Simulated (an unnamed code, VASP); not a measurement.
Given: the input of a run of the unnamed code on P.

The input input.yaml:

```yaml
crystal:
  lattice:
    - [1.6800600174, -5.5722225395, 0.0]
    - [1.6800600174, 5.5722225395, 0.0]
    - [0.0, 0.0, 4.632749108]
  atoms:
    - { symbol: P, position: [0.90414313, 0.09585687, 0.58881517] }
    - { symbol: P, position: [0.09585687, 0.90414313, 0.41118483] }
    - { symbol: P, position: [0.59585687, 0.40414313, 0.08881517] }
    - { symbol: P, position: [0.40414313, 0.59585687, 0.91118483] }
hamiltonian:
  xc: { exchange: slater, correlation: vwn5 }
  pseudopotentials: { kind: paw }
kpoints:
  mp_grid: { grid: [8, 8, 6] }
scf:
  occupations: { method: fermi_dirac, width: 0.05 }
output:
  forces: true
  stress: true
  eigenvalues: true
```

Potentials or basis: unnamed-code PAW.

The run is started by

```bash
$ dft run input.yaml --threads 2 --pin off --max-ram 5120MiB --backend cpu --events-out ev --progress --plain --runs-dir out
```

Problem. Set up the same calculation for VASP 6.6.1. Potentials there: VASP PAW PBE potentials, release 64 (P).

Solution. As run (the cutoff follows the program's own potentials):

File INCAR:

```
SYSTEM = P
  PREC = Accurate
  ENCUT = 500
  EDIFF = 1E-6
  ISMEAR = -1
  SIGMA = 0.05
  LREAL = .FALSE.
  LASPH = .TRUE.
  NELM = 120
  ALGO = Normal
  ISIF = 2
  LWAVE = .FALSE.
  LCHARG = .FALSE.
  GGA = VW
  NBANDS = 18
  GGA_COMPAT = .FALSE.
```

KPOINTS

```
regular mesh
0
G
  8 8 6
  0 0 0
```

Contents of POSCAR:

```
P
1.0
    1.6800600174     -5.5722225395      0.0000000000
    1.6800600174      5.5722225395      0.0000000000
    0.0000000000      0.0000000000      4.6327491080
P
4
Direct
    0.9041431300      0.0958568700      0.5888151700
    0.0958568700      0.9041431300      0.4111848300
    0.5958568700      0.4041431300      0.0888151700
    0.4041431300      0.5958568700      0.9111848300
```

Potentials or basis: VASP PAW PBE potentials, release 64 (P).

The run is started by

```bash
$ cat potpaw_PBE.64/P/POTCAR > POTCAR
$ mpirun -np 1 vasp_std > vasp.out
```

Both were run:

|  | VASP | unnamed code | unnamed code less VASP |
| --- | --- | --- | --- |
| gap on the k mesh at the Fermi level (eV) | 0.09 | 0.08 | -0.012 |
| least direct gap on the mesh (eV) | 0.09 | 0.08 | -0.012 |
| pressure (GPa) | -5.5 | -5.8 | -0.25 |
| traceless stress, the component that is largest in VASP (GPa) | -1.43 | -1.54 | -0.108 |
| rms of the force components (eV/Å) | 0.166 | 0.181 | +0.0145 |

VASP's potentials were made for PBE, not for SVWN5. Atom by atom the forces differ by 0.016 eV/Å (rms over components).

Time and hardware:

|  | unnamed code | VASP |
| --- | --- | --- |
| wall time | 6.2 s | not given |
| run on | 2 threads | 1 core |
| processor | AMD EPYC 7R43 (Zen 3) | AMD EPYC 9R45 (Zen 5) |
| launch command | `dft run input.yaml --threads 2 --pin off --max-ram 5120MiB --backend cpu --events-out ev --progress --plain --runs-dir out` | `mpirun -np 1 vasp_std > vasp.out` |

Each run was timed once on a shared host, so it is rough. A run may also have computed things that aren't shown. The unnamed code was a development build.
